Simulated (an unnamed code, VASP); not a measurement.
# Si4GePt in VASP and in the unnamed code

```
Si Ge Pt
1.0
     2.60872   -4.18763    0.00000
     2.60872    4.18763    0.00000
     0.00000    0.00000    4.15372
Si Ge Pt
4 1 1
Direct
  0.33806 0.66194 0.00000
  0.66194 0.33806 0.00000
  0.50000 0.00000 0.50000
  0.00000 0.50000 0.50000
  0.00000 0.00000 0.00000
  0.50000 0.50000 0.50000
```

Change from the starting cell: species swapped into the CeSiNi4 type (Cmmm, No. 65).

Alike in both runs: task relaxation of cell and atoms; functional PBE; k mesh 4 × 4 × 4; occupations gaussian, width 0.1 eV; no spin polarisation.

```csv
,VASP,unnamed code
version,VASP 6.6.1,unnamed code
potentials or method,"VASP PAW PBE potentials, release 64 (Si, Ge_d, Pt_sv_GW)","scalar-relativistic, plane waves, PAW"
plane-wave cutoff (eV),570,420
valence electrons in the cell,48,48
```

|  | VASP | unnamed code | unnamed code less VASP |
| --- | --- | --- | --- |
| gap on the k mesh at the Fermi level, each at its own relaxed structure (eV) | none | none | - |
| relaxed volume (Å³/atom) | 16.89 | 16.97 | +0.078 |
| relaxed length of the cell vector where the two differ most in proportion (Å) | 5.140 | 5.151 | +0.0112 |

A gap of «none» marks a metal or a gap that the smearing closes.

The k mesh is coarse, so the values compare programs but aren't converged. Spin-orbit coupling is off throughout.

How long it took:

|  | VASP | unnamed code |
| --- | --- | --- |
| wall time | not given | 47 s |
| run on | 1 core | 1 thread |
| processor | AMD EPYC 7R43 (Zen 3) | Intel Xeon at 2.7 GHz |
| launch command | `mpirun -np 1 vasp_std > vasp.out` | `dft run input.yaml --threads 1 --pin off --max-ram 2560MiB --backend cpu --events-out ev --progress --plain --runs-dir out` |

Each run was timed once on a shared host, so it is rough. The unnamed code's time covers its whole relaxation, of 10 steps. The unnamed code was a development build.
